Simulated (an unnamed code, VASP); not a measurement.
# Two plane-wave programs on Sc

```
Sc
1.0
     3.27566    0.00000    0.00000
    -1.63783    2.83680    0.00000
     0.00000    0.00000    5.08789
Sc
2
Direct
  0.33333 0.66667 0.25000
  0.66667 0.33333 0.75000
```

Alike in both runs: functional PBEsol; k mesh 11 × 11 × 6; occupations fermi-dirac, width 0.05 eV; collinear spin.

The unnamed code relaxed the structure, and its values are those at the end. VASP's run is a single point on that final structure, the one shown.

```csv
,VASP,unnamed code
version,VASP 6.6.1,unnamed code
potentials or method,"VASP PAW PBE potentials, release 64 (Sc_sv)","plane waves (420 eV) with PAW, scalar-relativistic"
plane-wave cutoff (eV),520,420
valence electrons in the cell,22,22
```

```tsv
	VASP	unnamed code	unnamed code less VASP
pressure (GPa)	0.0	0.0	-0.01
net moment per atom (μB)	0.00	0.00	0.000
```

VASP's potentials were made for PBE, not for PBEsol, and the unnamed code warns of the same on its side. The unnamed code's warnings: seeded moment not kept.
